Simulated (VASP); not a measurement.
# P (R-3m) in VASP: notebook

The runs below take P through elastic constants, electric field gradients, with LDA, HSE06+D3(BJ).

All numbers are computed with VASP 6.6.1; they aren't measurements. Logs are shortened: lines on timing, memory, paths and dates and some standing lists are left out, and cuts for length are marked.

## (1) The cell of the first run

The structure is trigonal, space group R-3m (No. 166). Conventional cell: a = 3.497 Å, b = 3.497 Å, c = 9.513 Å, α = 90.00°, β = 90.00°, γ = 120.00°. P (site symmetry 3m) has 6 P at 2.32 to 2.87 Å within 3.1 Å.

## (2) Elastic constants, LDA (16.79 Å³/atom)

INCAR

```
SYSTEM = P
PREC = Accurate ; ENCUT = 500
EDIFF = 1E-8 ; ISMEAR = 1
SIGMA = 0.1 ; LREAL = .FALSE.
LASPH = .TRUE. ; NELM = 120
ALGO = Normal ; ISIF = 3
LWAVE = .FALSE. ; LCHARG = .FALSE.
IBRION = 6 ; NFREE = 2
POTIM = 0.015 ; NSW = 1
GGA_COMPAT = .FALSE.
```

KPOINTS

```
regular mesh
0
G
  8 8 8
  0 0 0
```

POSCAR

```
P
1.0
    1.7484346900      1.0094592389      3.1708647367
   -1.7484346900      1.0094592389      3.1708647367
    0.0000000000     -2.0189184779      3.1708647367
P
2
Direct
    0.7735566374      0.7735566374      0.7735566374
    0.2264433626      0.2264433626      0.2264433626
```

Potentials or basis: VASP PAW LDA potentials, release 64 (P).

Run with:

```sh
cat potpaw_LDA.64/P/POTCAR > POTCAR
mpirun -np 1 vasp_std > vasp.out
```

OUTCAR:

```text
SYSTEM = P
   PREC = Accurate
   ENCUT = 500
   EDIFF = 1E-8
   ISMEAR = 1
   LREAL = .FALSE.
   LASPH = .TRUE.
   NELM = 120
   ISIF = 3
   IBRION = 6
   NFREE = 2
   POTIM = 0.015
   NSW = 1

 ion  position               nearest neighbor table
   1  0.774  0.774  0.774-   2 2.32   2 2.32   2 2.32   2 2.87   2 2.87   2 2.87
   2  0.226  0.226  0.226-   1 2.32   1 2.32   1 2.32   1 2.87   1 2.87   1 2.87

  LATTYP: Found a trigonal (rhomboedric) cell.
 ALAT       =     3.7590444263
 COS(alpha) =     0.5673129394

  Lattice vectors:

 A1 = (   1.7484346900,   1.0094592389,   3.1708647367)
 A2 = (  -1.7484346900,   1.0094592389,   3.1708647367)
 A3 = (   0.0000000000,  -2.0189184779,   3.1708647367)

Analysis of symmetry for initial positions (statically):
=====================================================================
 Subroutine PRICEL returns:
 Original cell was already a primitive cell.

 Routine SETGRP: Setting up the symmetry group for a
 trigonal (rhombohedral) supercell.

 Subroutine GETGRP returns: Found 12 space group operations
 (whereof 12 operations were pure point group operations)
 out of a pool of 12 trial point group operations.

The static configuration has the point symmetry D_3d.

Analysis of symmetry for dynamics (positions and initial velocities):
=====================================================================
 Subroutine PRICEL returns:
 Original cell was already a primitive cell.

 Routine SETGRP: Setting up the symmetry group for a
 trigonal (rhombohedral) supercell.

 Subroutine GETGRP returns: Found 12 space group operations
 (whereof 12 operations were pure point group operations)
 out of a pool of 12 trial point group operations.

The dynamic configuration has the point symmetry D_3d.

 Subroutine INISYM returns: Found 12 space group operations
 (whereof 12 operations are pure point group operations),
 and found     1 'primitive' translations

[... 623 lines left out ...]
      4       5.2640      2.00000
      5       8.3717      1.90389
      6       8.7548     -0.00008
      7       9.2222     -0.00000
      8      11.9288      0.00000
      9      13.7976      0.00000

 [... further k-points ...]
[... 5 lines left out ...]
  --------------------------------------------------------------------------------------
  -------------------------------------------------------------------------------------
  Total       -1.2654541     -1.2654541     -1.3038469      0.0000000      0.0000000      0.0000000
  in kB      -60.3795430    -60.3795430    -62.2114074      0.0000000      0.0000000      0.0000000
  external PRESSURE =     -60.9901645 kB  Pullay stress =       0.0000000 kB
[... 17 lines left out ...]
  FREE ENERGIE OF THE ION-ELECTRON SYSTEM (eV)
  ---------------------------------------------------
  free  energy   TOTEN  =       -12.0668477618 eV

  energy  without entropy=      -12.0671614309  energy(sigma->0) =      -12.06695232

 INTERNAL STRAIN TENSORS FROM STRAINED CELLS
 ============================================

 INTERNAL STRAIN TENSOR FOR ION    1 for displacements in x,y,z  (eV/Angst):
          X           Y           Z          XY          YZ          ZX
  --------------------------------------------------------------------------------
  x     0.00000     0.00000     0.00000     0.59264     0.00000     4.99282
  y     0.54582    -0.75071    -0.00000    -0.00001     4.97336    -0.00030
  z     4.47803     4.43977     8.83920     0.00021    -0.18310    -0.00006

 INTERNAL STRAIN TENSORS FROM DISPLACED ATOMS
 ============================================

 INTERNAL STRAIN TENSOR FOR ION    1 for displacements in x,y,z  (eV/Angst):
          X           Y           Z          XY          YZ          ZX
  --------------------------------------------------------------------------------
  x     0.00000     0.00000     0.00000     0.43367     0.00000     5.12133
  y     0.43367    -0.43367    -0.00000     0.00000     5.12133     0.00000
  z     3.90178     3.90178     7.96725     0.00000    -0.00000     0.00000

 INTERNAL STRAIN TENSOR FOR ION    2 for displacements in x,y,z  (eV/Angst):
          X           Y           Z          XY          YZ          ZX
  --------------------------------------------------------------------------------
  x    -0.00000    -0.00000     0.00000    -0.43367     0.00000    -5.12133
  y    -0.43367     0.43367     0.00000     0.00000    -5.12133    -0.00000
  z    -3.90178    -3.90178    -7.96725     0.00000     0.00000     0.00000

 Eigenvectors and eigenvalues of the dynamical matrix
 ----------------------------------------------------

   1 f  =   11.742579 THz    73.780802 2PiTHz  391.690284 cm-1    48.563384 meV
             X         Y         Z           dx          dy          dz
      0.000000 -0.000000  7.358530     0.000000   -0.000000    0.707107
      0.000000 -0.000000  2.154064     0.000000    0.000000   -0.707107
[... 16 lines left out ...]
   5 f  =    0.000000 THz     0.000000 2PiTHz    0.000000 cm-1     0.000000 meV
             X         Y         Z           dx          dy          dz
      0.000000 -0.000000  7.358530     0.707107   -0.000000    0.000000
      0.000000 -0.000000  2.154064     0.707107   -0.000000    0.000000

   6 f/i=    0.000000 THz     0.000000 2PiTHz    0.000002 cm-1     0.000000 meV
             X         Y         Z           dx          dy          dz
      0.000000 -0.000000  7.358530     0.000000   -0.540694   -0.455686
      0.000000 -0.000000  2.154064     0.000000   -0.540694   -0.455686

--------------------------------------------------------------------------------------------------------

 ELASTIC MODULI CONTR FROM IONIC RELAXATION (kBar)
 Direction    XX          YY          ZZ          XY          YZ          ZX
 --------------------------------------------------------------------------------
 XX         -85.0602    -81.2068   -169.7547      0.0000    -22.7527      0.0000
 YY         -81.2068    -85.0602   -169.7547     -0.0000     22.7527     -0.0000
 ZZ        -169.7547   -169.7547   -346.6313      0.0000      0.0000      0.0000
 XY           0.0000     -0.0000      0.0000     -1.9267      0.0000    -22.7527
 YZ         -22.7527     22.7527      0.0000      0.0000   -268.6960      0.0000
 ZX           0.0000     -0.0000      0.0000    -22.7527      0.0000   -268.6959
 --------------------------------------------------------------------------------

 TOTAL ELASTIC MODULI (kBar)
 Direction    XX          YY          ZZ          XY          YZ          ZX
 --------------------------------------------------------------------------------
 XX        1448.3038    617.8122    341.2339      0.0000   -279.7011      0.0000
 YY         617.8122   1448.3038    341.2339     -0.0000    279.7011     -0.0000
 ZZ         341.2339    341.2339    562.5214      0.0000     -0.0000      0.0000
 XY           0.0000     -0.0000      0.0000    415.2458      0.0000   -279.7011
 YZ        -279.7011    279.7011     -0.0000      0.0000    558.1970      0.0000
 ZX           0.0000     -0.0000      0.0000   -279.7011      0.0000    558.1970
 --------------------------------------------------------------------------------
```

It took 4.9 min on 1 thread of Intel Xeon Platinum 8488C (Sapphire Rapids), shared host; peak memory 0.26 GiB.

What came out:

| Quantity | Value |
| --- | --- |
| Voigt bulk modulus | 62 GPa |
| Highest phonon frequency at Γ | 392 cm⁻¹ |

Phonon frequencies in cm⁻¹ (negative: imaginary):
```tsv
q point	frequencies
(0.000, 0.000, 0.000)	0 0 0 286 286 392
```

Elastic tensor in Voigt notation (GPa, in the Cartesian axes of the cell as first typed):
```
139  56  28 -28   0   0
 56 139  28  28   0   0
 28  28  51   0   0   0
-28  28   0  56   0   0
  0   0   0   0  56 -28
  0   0   0   0 -28  42
```

Clamped-ion elastic tensor (GPa):
```
148  64  45 -26   0   0
 64 148  45  26   0   0
 45  45  85   0   0   0
-26  26   0  83   0   0
  0   0   0   0  83 -26
  0   0   0   0 -26  42
```

Pressure term: the cell is under a tension of 5.7 GPa (a pressure of −5.7 GPa), the mean of the first three numbers on OUTCAR's first "in kB" line. That line isn't among those quoted here. With IBRION = 6, VASP's tables follow a convention in which the nine constants of the upper-left block (C11, C12, …, C33) lack the cell's pressure, while stability, moduli and sound speeds follow from the slopes of stress against strain, which include it. So 5.7 GPa was taken from those nine, and the others, such as C44, are unchanged. That makes C11 139 GPa in place of 145, and the Voigt bulk modulus 62 GPa in place of 67. The table in the OUTCAR excerpt is as VASP printed it.

Caveat: the cell is under stress, which shifts elastic constants.

## (3) Electric field gradients, HSE06+D3(BJ)

This run uses another cell than the first one, of 16.14 Å³/atom.

POSCAR

```
P
1.0
    1.7257251800      0.9963478972      3.1296800133
   -1.7257251800      0.9963478972      3.1296800133
    0.0000000000     -1.9926957944      3.1296800133
P
2
Direct
    0.7729197500      0.7729197500      0.7729197500
    0.2270802500      0.2270802500      0.2270802500
```

INCAR.step1

```
SYSTEM = P
ALGO = Normal
EDIFF = 1E-5
ENCUT = 400
GGA = PE
GGA_COMPAT = .FALSE.
ISIF = 2
ISMEAR = 1
LASPH = .TRUE.
LCHARG = .FALSE.
LREAL = .FALSE.
LWAVE = .TRUE.
NBANDS = 12
NELM = 120
PREC = Accurate
SIGMA = 0.15
```

INCAR.step2

```
SYSTEM = P
ALGO = Normal
EDIFF = 1E-8
ENCUT = 400
GGA = PE
GGA_COMPAT = .FALSE.
HFSCREEN = 0.2079
ISIF = 2
ISMEAR = 1
ISTART = 1
IVDW = 12
LASPH = .TRUE.
LCHARG = .FALSE.
LEFG = .TRUE.
LHFCALC = .TRUE.
LREAL = .FALSE.
LWAVE = .FALSE.
NBANDS = 12
NELM = 120
PREC = Accurate
PRECFOCK = Normal
SIGMA = 0.15
VDW_A1 = 0.383
VDW_A2 = 5.685
VDW_S6 = 1.0
VDW_S8 = 2.31
```

KPOINTS

```
k-points
0
G
  6 6 6
  0 0 0
```

Potentials or basis: VASP PAW PBE potentials, release 64 (P).

Run with:

```sh
cat potpaw_PBE.64/P/POTCAR > POTCAR
cp INCAR.step1 INCAR
mpirun -np 1 vasp_std > vasp.out
cp INCAR.step2 INCAR
mpirun -np 1 vasp_std > vasp.out
```

OUTCAR:

```text
SYSTEM = P
   EDIFF = 1E-8
   ENCUT = 400
   GGA = PE
   HFSCREEN = 0.2079
   ISIF = 2
   ISMEAR = 1
   ISTART = 1
   IVDW = 12
   LASPH = .TRUE.
   LHFCALC = .TRUE.
   LREAL = .FALSE.
   NELM = 120
   PREC = Accurate
   PRECFOCK = Normal
 IVDW          = 12

 ion  position               nearest neighbor table
   1  0.773  0.773  0.773-   2 2.29   2 2.29   2 2.29   2 2.82   2 2.82   2 2.82
   2  0.227  0.227  0.227-   1 2.29   1 2.29   1 2.29   1 2.82   1 2.82   1 2.82

  LATTYP: Found a trigonal (rhomboedric) cell.
 ALAT       =     3.7102201437
 COS(alpha) =     0.5673129378

  Lattice vectors:

 A1 = (   1.7257251800,   0.9963478972,   3.1296800133)
 A2 = (  -1.7257251800,   0.9963478972,   3.1296800133)
 A3 = (   0.0000000000,  -1.9926957944,   3.1296800133)

Analysis of symmetry for initial positions (statically):
=====================================================================
 Subroutine PRICEL returns:
 Original cell was already a primitive cell.

 Routine SETGRP: Setting up the symmetry group for a
 trigonal (rhombohedral) supercell.

 Subroutine GETGRP returns: Found 12 space group operations
 (whereof 12 operations were pure point group operations)
 out of a pool of 12 trial point group operations.

The static configuration has the point symmetry D_3d.

Analysis of symmetry for dynamics (positions and initial velocities):
=====================================================================
 Subroutine PRICEL returns:
 Original cell was already a primitive cell.

 Routine SETGRP: Setting up the symmetry group for a
 trigonal (rhombohedral) supercell.

 Subroutine GETGRP returns: Found 12 space group operations
 (whereof 12 operations were pure point group operations)
 out of a pool of 12 trial point group operations.

The dynamic configuration has the point symmetry D_3d.

 Subroutine INISYM returns: Found 12 space group operations
 (whereof 12 operations are pure point group operations),
 and found     1 'primitive' translations

----------------------------------------------------------------------------------------

                                     Primitive cell

  volume of cell :      32.2875

  direct lattice vectors                    reciprocal lattice vectors
     1.725725180  0.996347897  3.129680013     0.289733270  0.167277582  0.106507161
    -1.725725180  0.996347897  3.129680013    -0.289733270  0.167277582  0.106507161
     0.000000000 -1.992695794  3.129680013     0.000000000 -0.334555163  0.106507161

  length of vectors
     3.710220144  3.710220144  3.710220144     0.351099605  0.351099605  0.351099605

  position of ions in fractional coordinates (direct lattice)
     0.772919750  0.772919750  0.772919750
     0.227080250  0.227080250  0.227080250

  ion indices of the primitive-cell ions
   primitive index   ion index
                 1           1
                 2           2

----------------------------------------------------------------------------------------

 KPOINTS: k-points

[... 93 lines left out ...]
   LHFCALC =     T    Hartree Fock is set to
   PRECFOCK=normal    Normal, Fast or Accurate (Low or Medium for compatibility)
   ENCUT4O =  -1.0   cutoff for four orbital integrals eV
   NKREDX  =     1    reduce k-point grid by
   NKREDY  =     1    reduce k-point grid by
   NKREDZ  =     1    reduce k-point grid by
   AEXX    =    0.2500 exact exchange contribution
   HFSCREEN=    0.2079 screening length (either q_TF or 0.3 A-1)
   HFSCREENC=   0.2079 screening length for correlation (either q_TF or 0.3 A-1)
   ENCUTFOCK=  -1.0 apply spherical cutoff to Coloumb kernel
   IVDW    =    12    specifies the selected vdW correction
   LEPSILON=     F    determine dielectric tensor
   LRPA    =     F    only Hartree local field effects (RPA)
 non-spin polarized calculation
 Methfessel and Paxton  Order N= 1 SIGMA  =   0.15
  energy-cutoff  :      400.00
  volume of cell :       32.29
 maximum number of plane-waves:       616
  NGX = 20; NGY = 20; NGZ = 20

 number of electron       9.9999998 magnetization

 Free energy of the ion-electron system (eV)
  ---------------------------------------------------
  ext. energy  EPLUGINS =         0.00000000
  ---------------------------------------------------
  free energy    TOTEN  =       -12.70514495 eV

  energy without entropy =      -12.70490649  energy(sigma->0) =      -12.70506546

 E-fermi :   9.3033     XC(G=0):  -8.9001

 val. band max:        9.2636163060   @ k =   0.5000   0.5000   0.0000
 cond. band min:       9.3055711362   @ k =   0.5000  -0.0000   0.0000
 fundamental gap:      0.0419548301
 Fermi energy:         9.3033489515

 k-point     1 :       0.0000    0.0000    0.0000
  band No.  band energies     occupation
      1      -9.5932      2.00000
      2       4.8449      2.00000
      3       5.2378      2.00000
      4       5.5320      2.00000
      5       5.5320      2.00000
      6      10.7321     -0.00000
      7      12.1343     -0.00000
      8      12.1343     -0.00000
      9      15.4240      0.00000
     10      15.4240      0.00000
     11      16.7932      0.00000
     12      16.7978      0.00000
[... 331 lines left out ...]
 k-point    24 :      -0.3333    0.5000    0.1667
  band No.  band energies     occupation
      1      -5.1627      2.00000
      2      -2.8511      2.00000
      3       0.2843      2.00000
      4       1.4687      2.00000
      5       5.8240      2.00000
      6      11.4607     -0.00000
      7      12.4984      0.00000
      8      16.6733      0.00000
      9      17.0393      0.00000
     10      18.4109      0.00000
     11      21.6177      0.00000
     12      23.1154      0.00000

 [... further k-points ...]

------------------------ aborting loop because EDIFF is reached ----------------------------------------

 Edisp (eV)   -0.94484

 E8    (eV) :    -0.5541

  FORCE on cell =-STRESS in cart. coord.  units (eV):
  Direction    XX          YY          ZZ          XY          YZ          ZX
  --------------------------------------------------------------------------------------
  -------------------------------------------------------------------------------------
  Total      -1.45915    -1.45915    -1.26735    -0.00000     0.00000     0.00000
  in kB     -72.40629   -72.40629   -62.88859    -0.00000     0.00000     0.00000
  external pressure =      -69.23 kB  Pullay stress =        0.00 kB

 VOLUME and BASIS-vectors are now :
 -----------------------------------------------------------------------------
  energy-cutoff  :      400.00
  volume of cell :       32.29
      direct lattice vectors                 reciprocal lattice vectors
     1.725725180  0.996347897  3.129680013     0.289733270  0.167277582  0.106507161
    -1.725725180  0.996347897  3.129680013    -0.289733270  0.167277582  0.106507161
     0.000000000 -1.992695794  3.129680013     0.000000000 -0.334555163  0.106507161

 POSITION                                       TOTAL-FORCE (eV/Angst)
 -----------------------------------------------------------------------------------
      0.00000      0.00000      7.25697         0.000000      0.000000      0.351757
      0.00000      0.00000      2.13207         0.000000     -0.000000     -0.351757
 -----------------------------------------------------------------------------------
    total drift:                                0.000000      0.000000     -0.000000

  FREE ENERGIE OF THE ION-ELECTRON SYSTEM (eV)
  ---------------------------------------------------
  free  energy   TOTEN  =       -13.6499895033 eV

  energy  without entropy=      -13.6497510399  energy(sigma->0) =      -13.64991002

 Electric field gradients (V/A^2)
---------------------------------------------------------------------
 ion       V_xx      V_yy      V_zz      V_xy      V_xz      V_yz
---------------------------------------------------------------------
   1      17.139    17.139   -34.278    -0.000    -0.000    -0.000
   2      17.139    17.139   -34.278    -0.000     0.000    -0.000
---------------------------------------------------------------------

 Electric field gradients after diagonalization (V/A^2)
 (convention: |V_zz| > |V_xx| > |V_yy|)
----------------------------------------------------------------------
 ion       V_xx      V_yy      V_zz     asymmetry (V_yy - V_xx)/ V_zz
----------------------------------------------------------------------
   1      17.139    17.139   -34.278       0.000
   2      17.139    17.139   -34.278       0.000
----------------------------------------------------------------------

           NMR quadrupolar parameters

 Cq : quadrupolar parameter    Cq=e*Q*V_zz/h
 eta: asymmetry parameters     (V_yy - V_xx)/ V_zz
 Q  : nuclear electric quadrupole moment in mb (millibarn)
----------------------------------------------------------------------
 ion       Cq(MHz)       eta       Q (mb)
----------------------------------------------------------------------
   1      -0.083       0.000       1.000
   2      -0.083       0.000       1.000
----------------------------------------------------------------------
```

Run time: 42 min. Hardware: 1 thread of Intel Xeon Platinum 8259CL at 2.50GHz (Skylake/Cascade Lake), shared host; peak memory 0.24 GiB.

Results:

```yaml
Free_energy: -13.6500 eV
Pressure: -6.9 GPa
Largest_force: 0.352 eV/Å
Band_gap_on_the_k_mesh: zero (bands 5 and 6 overlap by 0.48 eV)
Largest_electric_field_gradient_by_atom: P -34.3 V/Å²
Dispersion_energy_per_atom: -0.472 eV
```

Forces in eV/Å, atoms in the order of the input:
```
P    0.000  0.000  0.352
P    0.000  0.000 -0.352
```

Electric field gradients, principal values (V/Å²):
```tsv
atom	least	middle	greatest (by size)
1 P	17.139	17.139	-34.278
2 P	17.139	17.139	-34.278
```

Caveat: the k points lie up to 0.37 Å⁻¹ apart; without QUAD_EFG the Cq values of the log hold for a quadrupole moment of 1 mb, not for the nuclei; the PAW data sets were made with another functional, which shifts forces and pressure a little.
